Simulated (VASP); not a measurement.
Input of a VASP 6.6.1 run:

File POSCAR:

```
RbNiCl3
1.0
    6.9550000000      0.0000000000      0.0000000000
   -3.4775000000      6.0232066800      0.0000000000
    0.0000000000      0.0000000000      5.9060000000
Rb Ni Cl
2 2 6
Direct
    0.3333333300      0.6666666700      0.7500000000
    0.6666666700      0.3333333300      0.2500000000
    0.0000000000      0.0000000000      0.0000000000
    0.0000000000      0.0000000000      0.5000000000
    0.1566000000      0.8434000000      0.2500000000
    0.3132000000      0.1566000000      0.7500000000
    0.1566000000      0.3132000000      0.2500000000
    0.8434000000      0.1566000000      0.7500000000
    0.6868000000      0.8434000000      0.2500000000
    0.8434000000      0.6868000000      0.7500000000
```

File INCAR.step1:

```
SYSTEM = RbNiCl3
PREC = Accurate
ENCUT = 520
ISMEAR = -1
SIGMA = 0.05
LREAL = .FALSE.
LASPH = .TRUE.
NELM = 150
ISPIN = 2
MAGMOM = 0 0 2 2 0 0 0 0 0 0
LMAXMIX = 4
NBANDS = 55
GGA = PE
ALGO = Normal
EDIFF = 1E-4
LWAVE = .TRUE.
LCHARG = .FALSE.
```

The input INCAR.step2:

```
SYSTEM = RbNiCl3
PREC = Accurate
ENCUT = 520
EDIFF = 1E-7
ISMEAR = -1
SIGMA = 0.05
LREAL = .FALSE.
LASPH = .TRUE.
NELM = 150
ALGO = Normal
ISIF = 2
LWAVE = .FALSE.
LCHARG = .FALSE.
ISPIN = 2
MAGMOM = 0 0 2 2 0 0 0 0 0 0
LORBIT = 11
LMAXMIX = 4
METAGGA = R2SCAN
LMIXTAU = .TRUE.
NBANDS = 55
ISTART = 1
```

KPOINTS

```
regular mesh
0
G
  5 5 5
  0 0 0
```

Potentials or basis: VASP PAW PBE potentials, release 64 (Rb_sv, Ni, Cl).

Run with:

```sh
$ cat potpaw_PBE.64/Rb_sv/POTCAR potpaw_PBE.64/Ni/POTCAR potpaw_PBE.64/Cl/POTCAR > POTCAR
$ cp INCAR.step1 INCAR
$ mpirun -np 1 vasp_std > vasp.out
$ cp INCAR.step2 INCAR
$ mpirun -np 1 vasp_std > vasp.out
```

Task: What does it give for the net moment?

Result: 4.00 μB per cell.

Task: Predict the largest force.

Result: 0.085 eV/Å.

Stress tensor (GPa, compression positive):
```
0.38 0.00 0.00
0.00 0.38 0.00
0.00 0.00 0.07
```

Caveat: the PAW data sets were made with another functional, which shifts forces and pressure a little.

The r2SCAN single point behind this (10 atoms in its input) took 51 min of wall time on one MPI rank of virtual AMD Turin. The host was shared, so the time is rough.
